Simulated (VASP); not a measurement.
# Te2Mo (P6_3/mmc) in VASP: notebook

Runs on Te2Mo. Level: PBE+D3(BJ). Tasks: single point.

Program: VASP 6.6.1. These are calculated values, not measurements. Logs are shortened: lines on timing, memory, paths and dates and some standing lists are left out, and cuts for length are marked.

**What was measured.**

“Broadband infrared study of pressure-tunable Fano resonance and metallization transition in 2H-MoTe2”, 2022, pmc:9569381 quotes, for a bulk crystal of Te2Mo at 300 K: band gap 0.88 ± 0.05 eV (indirect).

The results are compared with them further down.

## (1) The cell of the first run

Symmetry: P6_3/mmc, No. 194, hexagonal system. The conventional cell has a = 3.496 Å, b = 3.496 Å, c = 13.702 Å, α = 90.00°, β = 90.00°, γ = 120.00°. Te (site symmetry 3m) has 3 Mo at 2.72 Å and 10 Te at 3.50 to 3.80 Å within 3.8 Å. Within 3.6 Å of Mo (site symmetry -6m2) lie 6 Te at 2.72 Å and 6 Mo at 3.50 Å.

## (2) Single point, PBE+D3(BJ)

Contents of INCAR:

```
ALGO = Normal
EDIFF = 1E-6
ENCUT = 500
GGA = PE
GGA_COMPAT = False
ISIF = 2
ISMEAR = 0
IVDW = 12
LASPH = True
LCHARG = False
LREAL = False
LWAVE = False
NBANDS = 35
NELM = 120
PREC = Accurate
SIGMA = 0.02
```

Contents of KPOINTS:

```
k-points
0
Gamma
  6 6 2
```

Contents of POSCAR:

```
Te2Mo
1.0
    3.4963748211      0.0000000000      0.0000000000
   -1.7481874106      3.0279494163      0.0000000000
    0.0000000000      0.0000000000     13.7017420660
Te Mo
4 2
Direct
    0.3333333333      0.6666666667      0.6173474411
    0.6666666667      0.3333333333      0.1173474411
    0.3333333333      0.6666666667      0.8826525589
    0.6666666667      0.3333333333      0.3826525589
    0.3333333333      0.6666666667      0.2500000000
    0.6666666667      0.3333333333      0.7500000000
```

Potentials or basis: VASP PAW PBE potentials, release 64 (Te, Mo_sv).

Command:

```bash
$ cat potpaw_PBE.64/Te/POTCAR potpaw_PBE.64/Mo_sv/POTCAR > POTCAR
$ mpirun -np 1 vasp_std > vasp.out
```

OUTCAR:

```text
EDIFF = 1E-6
   ENCUT = 500
   GGA = PE
   ISIF = 2
   ISMEAR = 0
   IVDW = 12
   LASPH = True
   LREAL = False
   NELM = 120
   PREC = Accurate
 IVDW          = 12

 ion  position               nearest neighbor table
   1  0.333  0.667  0.617-   6 2.72   6 2.72   6 2.72   3 3.64
   2  0.667  0.333  0.117-   5 2.72   5 2.72   5 2.72   4 3.64
   3  0.333  0.667  0.883-   6 2.72   6 2.72   6 2.72   1 3.64
   4  0.667  0.333  0.383-   5 2.72   5 2.72   5 2.72   2 3.64
   5  0.333  0.667  0.250-   2 2.72   4 2.72   2 2.72   4 2.72   2 2.72   4 2.72
   6  0.667  0.333  0.750-   1 2.72   3 2.72   1 2.72   3 2.72   1 2.72   3 2.72

  LATTYP: Found a hexagonal cell.
 ALAT       =     3.4963748211
 C/A-ratio  =     3.9188424488

  Lattice vectors:

 A1 = (   3.4963748211,   0.0000000000,   0.0000000000)
 A2 = (  -1.7481874106,   3.0279494163,   0.0000000000)
 A3 = (   0.0000000000,   0.0000000000,  13.7017420660)

Analysis of symmetry for initial positions (statically):
=====================================================================
 Subroutine PRICEL returns:
 Original cell was already a primitive cell.

 Routine SETGRP: Setting up the symmetry group for a
 hexagonal supercell.

 Subroutine GETGRP returns: Found 24 space group operations
 (whereof 12 operations were pure point group operations)
 out of a pool of 24 trial point group operations.

The static configuration has the point symmetry D_3d.
 The point group associated with its full space group is D_6h.

Analysis of symmetry for dynamics (positions and initial velocities):
=====================================================================
 Subroutine PRICEL returns:
 Original cell was already a primitive cell.

 Routine SETGRP: Setting up the symmetry group for a
 hexagonal supercell.

 Subroutine GETGRP returns: Found 24 space group operations
 (whereof 12 operations were pure point group operations)
 out of a pool of 24 trial point group operations.

The dynamic configuration has the point symmetry D_3d.
 The point group associated with its full space group is D_6h.

 Subroutine INISYM returns: Found 24 space group operations
 (whereof 12 operations are pure point group operations),
 and found     1 'primitive' translations

----------------------------------------------------------------------------------------

                                     Primitive cell

  volume of cell :     145.0582

  direct lattice vectors                    reciprocal lattice vectors
     3.496374821  0.000000000  0.000000000     0.286010526  0.165128254  0.000000000
    -1.748187411  3.027949416  0.000000000     0.000000000  0.330256508  0.000000000
     0.000000000  0.000000000 13.701742066     0.000000000  0.000000000  0.072983420

  length of vectors
     3.496374821  3.496374821 13.701742066     0.330256508  0.330256508  0.072983420

  position of ions in fractional coordinates (direct lattice)
     0.333333333  0.666666667  0.617347441
     0.666666667  0.333333333  0.117347441
     0.333333333  0.666666667  0.882652559
     0.666666667  0.333333333  0.382652559
     0.333333333  0.666666667  0.250000000
     0.666666667  0.333333333  0.750000000

  ion indices of the primitive-cell ions
   primitive index   ion index
                 1           1
                 2           2
                 3           3
                 4           4
                 5           5
                 6           6

----------------------------------------------------------------------------------------

 KPOINTS: k-points

Automatic generation of k-mesh.
 Grid dimensions read from file:
 generate k-points for:    6    6    2

 Generating k-lattice:

  Cartesian coordinates                     Fractional coordinates (reciprocal lattice)
     0.047668421  0.027521376  0.000000000     0.166666667 -0.000000000  0.000000000
     0.000000000  0.055042751  0.000000000     0.000000000  0.166666667  0.000000000
     0.000000000  0.000000000  0.036491710     0.000000000  0.000000000  0.500000000

  Length of vectors
     0.055042751  0.055042751  0.036491710

  Shift w.r.t. Gamma in fractional coordinates (k-lattice)
     0.000000000  0.000000000  0.000000000

 Subroutine IBZKPT returns following result:
 ===========================================

 Found     14 irreducible k-points:

 Following reciprocal coordinates:
            Coordinates               Weight
  0.000000  0.000000  0.000000      1.000000
  0.166667 -0.000000  0.000000      6.000000
  0.333333 -0.000000  0.000000      6.000000
  0.500000 -0.000000  0.000000      3.000000
  0.166667  0.166667  0.000000      6.000000
  0.333333  0.166667  0.000000     12.000000
  0.333333  0.333333  0.000000      2.000000
  0.000000  0.000000  0.500000      1.000000
  0.166667 -0.000000  0.500000      6.000000
  0.333333 -0.000000  0.500000      6.000000
  0.500000 -0.000000  0.500000      3.000000
  0.166667  0.166667  0.500000      6.000000
  0.333333  0.166667  0.500000     12.000000
  0.333333  0.333333  0.500000      2.000000
   k-points           NKPTS =     14   k-points in BZ     NKDIM =     14   number of bands    NBANDS=     35
   number of dos      NEDOS =    301   number of ions     NIONS =      6
   total plane-waves  NPLWV =  78400
   dimension x,y,z NGX =    28 NGY =   28 NGZ =  100
   dimension x,y,z NGXF=    56 NGYF=   56 NGZF=  200
   ions per type =               4   2
   NGX,Y,Z   is equivalent  to a cutoff of  13.31, 13.31, 12.13 a.u.
   NGXF,Y,Z  is equivalent  to a cutoff of  26.63, 26.63, 24.27 a.u.
 SYSTEM =  unknown system
   PREC   = accura    normal or accurate (medium, high low for compatibility)
   ISTART =      0    job   : 0-new  1-cont  2-samecut
   ICHARG =      2    charge: 1-file 2-atom 10-const
   ISPIN  =      1    spin polarized calculation?
   LNONCOLLINEAR =      F non collinear calculations
   LSORBIT =      F    spin-orbit coupling
   LASPH  =      T    aspherical Exc in radial PAW
   ENCUT  =  500.0 eV  36.75 Ry    6.06 a.u.   6.37  6.37 24.98*2*pi/ulx,y,z
   NELM   =    120;   NELMIN=  2; NELMDL= -5     # of ELM steps
   EDIFF  = 0.1E-05   stopping-criterion for ELM
   LREAL  =      F    real-space projection
   EDIFFG = 0.1E-04   stopping-criterion for IOM
   NSW    =      0    number of steps for IOM
   IBRION =     -1    ionic relax: 0-MD 1-quasi-New 2-CG
   NFREE  =      0    steps in history (QN), initial steepest desc. (CG)
   ISIF   =      2    stress and relaxation
   ISYM   =      2    0-nonsym 1-usesym 2-fastsym
   POTIM  = 0.5000    time-step for ionic-motion
   TEBEG  =    0.0;   TEEND  =   0.0 temperature during run
   PSTRESS=    0.0 pullay stress
   NELECT =      52.0000    total number of electrons
   NUPDOWN=      -1.0000    fix difference up-down
   EMIN   =  10.00;   EMAX   =-10.00  energy-range for DOS
   EFERMI =   0.00;   METHOD = LEGACY
   ISMEAR =     0;   SIGMA  =   0.02  broadening in eV -4-tet -1-fermi 0-gaus
   EFERMI_NEDOS =   21; number of points for ismear=-14 and -15
   IALGO  =     38    algorithm
   IMIX   =      4    mixing-type and parameters
     AMIX     =   0.40;   BMIX     =  1.00
     AMIX_MAG =   1.60;   BMIX_MAG =  1.00
  volume/ion in A,a.u.               =      24.18       163.15
  Fermi-wavevector in a.u.,A,eV,Ry     =   1.162952  2.197661 18.401302  1.352458
  Thomas-Fermi vector in A             =   2.299507
   LORBIT       =      0    0 simple, 1 ext, 2 COOP (PROOUT), +10 PAW based schemes
   GGA     = PE    functional components
   LHFCALC =     F    Hartree Fock is set to
   AEXX    =    0.0000 exact exchange contribution
   IVDW    =    12    specifies the selected vdW correction
   LEPSILON=     F    determine dielectric tensor
   LRPA    =     F    only Hartree local field effects (RPA)
 non-spin polarized calculation
 Gauss-broadening in eV      SIGMA  =   0.02
  energy-cutoff  :      500.00
  volume of cell :      145.06
 maximum number of plane-waves:      3710
 NGX is ok and might be reduce to    28

 number of electron      51.9999997 magnetization

 Free energy of the ion-electron system (eV)
  ---------------------------------------------------
  ext. energy  EPLUGINS =         0.00000000
  ---------------------------------------------------
  free energy    TOTEN  =       -35.90738114 eV

  energy without entropy =      -35.90738114  energy(sigma->0) =      -35.90738114

 E-fermi :   8.7205     XC(G=0): -10.6408

 val. band max:        8.6288717682   @ k =   0.0000   0.0000   0.0000
 cond. band min:       9.3421414134   @ k =   0.1667   0.1667   0.0000
 fundamental gap:      0.7132696451
 Fermi energy:         8.7205301624

 k-point     1 :       0.0000    0.0000    0.0000
  band No.  band energies     occupation
      1     -52.2222      2.00000
      2     -52.2222      2.00000
      3     -26.4023      2.00000
      4     -26.4023      2.00000
      5     -26.2565      2.00000
      6     -26.2565      2.00000
[... 27 lines left out ...]
     34      12.0421      0.00000
     35      14.4608      0.00000

 k-point     2 :       0.1667   -0.0000    0.0000
  band No.  band energies     occupation
      1     -52.2196      2.00000
      2     -52.2196      2.00000
      3     -26.3946      2.00000
      4     -26.3946      2.00000
      5     -26.2913      2.00000
      6     -26.2913      2.00000
[... 27 lines left out ...]
     34      12.0545      0.00000
     35      15.0648      0.00000

 k-point     3 :       0.3333   -0.0000    0.0000
  band No.  band energies     occupation
      1     -52.2143      2.00000
      2     -52.2143      2.00000
      3     -26.3793      2.00000
      4     -26.3793      2.00000
      5     -26.3603      2.00000
      6     -26.3603      2.00000
[... 27 lines left out ...]
     34      12.4182      0.00000
     35      13.5374      0.00000
[... 343 lines left out ...]
 k-point    13 :       0.3333    0.1667    0.5000
  band No.  band energies     occupation
      1     -52.2116      2.00000
      2     -52.2116      2.00000
      3     -26.3772      2.00000
      4     -26.3772      2.00000
      5     -26.3716      2.00000
      6     -26.3716      2.00000
[... 27 lines left out ...]
     34      12.0987      0.00000
     35      13.6440      0.00000

 k-point    14 :       0.3333    0.3333    0.5000
  band No.  band energies     occupation
      1     -52.2103      2.00000
      2     -52.2103      2.00000
      3     -26.3678      2.00000
      4     -26.3678      2.00000
      5     -26.3611      2.00000
      6     -26.3611      2.00000
[... 27 lines left out ...]
     34      12.1920      0.00000
     35      13.5962      0.00000

------------------------ aborting loop because EDIFF is reached ----------------------------------------

 Edisp (eV)   -3.32369

 E8    (eV) :    -1.5315

  FORCE on cell =-STRESS in cart. coord.  units (eV):
  Direction    XX          YY          ZZ          XY          YZ          ZX
  --------------------------------------------------------------------------------------
  -------------------------------------------------------------------------------------
  Total      -0.00272    -0.00272    -0.02632     0.00000    -0.00000     0.00000
  in kB      -0.03006    -0.03006    -0.29070     0.00000    -0.00000     0.00000
  external pressure =       -0.12 kB  Pullay stress =        0.00 kB

 VOLUME and BASIS-vectors are now :
 -----------------------------------------------------------------------------
  energy-cutoff  :      500.00
  volume of cell :      145.06
      direct lattice vectors                 reciprocal lattice vectors
     3.496374821  0.000000000  0.000000000     0.286010526  0.165128254  0.000000000
    -1.748187411  3.027949416  0.000000000     0.000000000  0.330256508  0.000000000
     0.000000000  0.000000000 13.701742066     0.000000000  0.000000000  0.072983420

 POSITION                                       TOTAL-FORCE (eV/Angst)
 -----------------------------------------------------------------------------------
     -0.00000      2.01863      8.45874         0.000000     -0.000000     -0.013582
      1.74819      1.00932      1.60786         0.000000     -0.000000     -0.013582
     -0.00000      2.01863     12.09388         0.000000     -0.000000      0.013582
      1.74819      1.00932      5.24301         0.000000     -0.000000      0.013582
     -0.00000      2.01863      3.42544         0.000000      0.000000      0.000000
      1.74819      1.00932     10.27631        -0.000000      0.000000      0.000000
 -----------------------------------------------------------------------------------
    total drift:                               -0.000000      0.000000     -0.000000

  FREE ENERGIE OF THE ION-ELECTRON SYSTEM (eV)
  ---------------------------------------------------
  free  energy   TOTEN  =       -39.2310757316 eV

  energy  without entropy=      -39.2310757316  energy(sigma->0) =      -39.23107573
```

It took 1.8 min on 1 thread of Intel Xeon 8481C, shared host; peak memory 0.29 GiB.

What came out:

```yaml
Free_energy: -39.2311 eV
Pressure: 0.0 GPa
Largest_force: 0.014 eV/Å
Band_gap_on_the_k_mesh: 0.71 eV (least direct gap 1.04 eV)
Dispersion_energy_per_atom: -0.554 eV
```

Forces in eV/Å, atoms in the order of the input:
```
Te   0.000  0.000 -0.014
Te   0.000  0.000 -0.014
Te   0.000  0.000  0.014
Te   0.000  0.000  0.014
Mo   0.000  0.000  0.000
Mo   0.000  0.000  0.000
```

Caveat: spin-orbit coupling is left out, which moves the levels of the heavy elements.

## (3) Single point, PBE+D3(BJ)

Contents of INCAR:

```
PREC = Accurate ; ENCUT = 500
EDIFF = 1E-6 ; ISMEAR = 0
SIGMA = 0.02 ; LREAL = False
LASPH = True ; NELM = 120
ALGO = Normal ; ISIF = 2
LWAVE = False ; LCHARG = True
GGA = PE ; IVDW = 12
LELF = True ; LVHAR = True
NBANDS = 35 ; GGA_COMPAT = False
```

Contents of KPOINTS:

```
regular mesh
0
Gamma
  9 9 2
```

POSCAR is that of step 2.

Potentials or basis: VASP PAW PBE potentials, release 64 (Te, Mo_sv).

Command:

```bash
$ cat potpaw_PBE.64/Te/POTCAR potpaw_PBE.64/Mo_sv/POTCAR > POTCAR
$ mpirun -np 1 vasp_std > vasp.out
```

Wall time 2.7 min (1 thread of Intel Xeon 8481C, shared host); peak memory 0.32 GiB.

The run converged. Its results:

```yaml
Free_energy: -39.2304 eV
Pressure: 0.0 GPa
Largest_force: 0.010 eV/Å
Band_gap_on_the_k_mesh: 0.67 eV (least direct gap 1.04 eV)
Dispersion_energy_per_atom: -0.554 eV
```

Forces in eV/Å, atoms in the order of the input:
```
Te   0.000  0.000 -0.010
Te   0.000  0.000 -0.010
Te   0.000  0.000  0.010
Te   0.000  0.000  0.010
Mo   0.000  0.000  0.000
Mo   0.000  0.000  0.000
```

Levels at points of the mesh, in eV from the valence-band top:
| k point | band 23 | band 24 | band 25 | band 26 | band 27 | band 28 | band 29 | band 30 |
| --- | --- | --- | --- | --- | --- | --- | --- | --- |
| (0.00, 0.00, 0.00) | -1.01 | -1.01 | -0.18 | 0.00 | 2.87 | 2.87 | 3.05 | 3.05 |
| (0.00, 0.00, 0.50) | -1.04 | -1.04 | -0.05 | -0.05 | 2.91 | 2.91 | 2.91 | 2.91 |

Caveat: spin-orbit coupling is left out, which moves the levels of the heavy elements.

## (4) How close it comes

Step 2. Measured gap of Te2Mo: 0.88 eV (indirect; 300 K; quoted in “Broadband infrared study of pressure-tunable Fano resonance and metallization transition in 2H-MoTe2”, 2022, pmc:9569381). This calculation gives 0.71 eV (-0.17 eV). Spin-orbit coupling on Mo, Te is left out. The value is that of PBE+D3(BJ) on a finite k mesh, which can miss the band edges, without temperature or zero-point motion. Semilocal functionals fall short of measured gaps as a rule.

Step 3. A measured gap of Te2Mo is 0.88 eV (indirect; 300 K; quoted in “Broadband infrared study of pressure-tunable Fano resonance and metallization transition in 2H-MoTe2”, 2022, pmc:9569381); the calculated 0.67 eV misses it by -0.21 eV. Spin-orbit coupling on Mo, Te is left out. The value is that of PBE+D3(BJ) on a finite k mesh, which can miss the band edges, without temperature or zero-point motion. Semilocal functionals fall short of measured gaps as a rule.
